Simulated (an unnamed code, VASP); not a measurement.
# One calculation of Te, two programs

File INCAR:

```
SYSTEM = Te
ALGO = Normal ; EDIFF = 1E-6
ENCUT = 500 ; GGA = RE
GGA_COMPAT = .FALSE. ; ISIF = 2
ISMEAR = -1 ; LASPH = .TRUE.
LCHARG = .TRUE. ; LELF = .TRUE.
LREAL = .FALSE. ; LVHAR = .TRUE.
LWAVE = .FALSE. ; NBANDS = 16
NELM = 120 ; PREC = Accurate
SIGMA = 0.1
```

File KPOINTS:

```
k-points
0
G
  8 8 11
  0 0 0
```

The input POSCAR:

```
Te
1.0
    5.3535877267      0.0000000000      0.0000000000
   -2.6767938633      4.6363429727      0.0000000000
    0.0000000000      0.0000000000      3.1478215794
Te
3
Direct
    0.0000000000      0.0000000000      0.0000000000
    0.3333333333      0.6666666667      0.5000000000
    0.6666666667      0.3333333333      0.5000000000
```

Input for the unnamed code:

```yaml
crystal:
  lattice:
    - [5.3535877267, 0.0, 0.0]
    - [-2.6767938633, 4.6363429727, 0.0]
    - [0.0, 0.0, 3.1478215794]
  atoms:
    - { symbol: Te, position: [0.0, 0.0, 0.0] }
    - { symbol: Te, position: [0.3333333333, 0.6666666667, 0.5] }
    - { symbol: Te, position: [0.6666666667, 0.3333333333, 0.5] }
hamiltonian:
  xc: revpbe
  pseudopotentials:
    kind: paw
    paw:
      Te: "pseudopotentials/Te.paw"
basis:
  ecutwfc: 420
  fft_grid_basis: typed
kpoints:
  mp_grid: { grid: [8, 8, 11], shift: [0, 0, 0] }
magnetization:
  spin_polarized: false
scf:
  occupations: { method: fermi_dirac, width: 0.1 }
  lower_state_search: "off"
output:
  stress: true
```

Alike in both runs: task single point; functional revPBE; k mesh 8 × 8 × 11; occupations fermi-dirac, width 0.1 eV; no spin polarisation.

```csv
,VASP,unnamed code
version,VASP 6.6.1,unnamed code
potentials or method,"VASP PAW PBE potentials, release 64 (Te)","plane waves (420 eV) with PAW, scalar-relativistic"
plane-wave cutoff (eV),500,420
valence electrons in the cell,18,48
```

VASP gave:

- pressure (GPa): 8.1
- traceless stress, the component that is largest in VASP (GPa): -1.62

Problem. Estimate the unnamed code's values.

Solution. Pressure (GPa): 8.3; traceless stress, the component that is largest in VASP (GPa): -1.62.

VASP's potentials were made for PBE, not for revPBE. VASP's potentials hold 18 valence electrons a cell and the unnamed code's 48, so a difference there can come from the potentials and not from the codes.

Spin-orbit coupling is off throughout.

Run times:

- unnamed code: 3.8 s of wall time on 2 threads of an Intel Xeon Platinum 8488C (Sapphire Rapids).

Each time is that of a single run on a shared host, so it is rough. A run may also have computed things that aren't shown. The unnamed code was a development build.
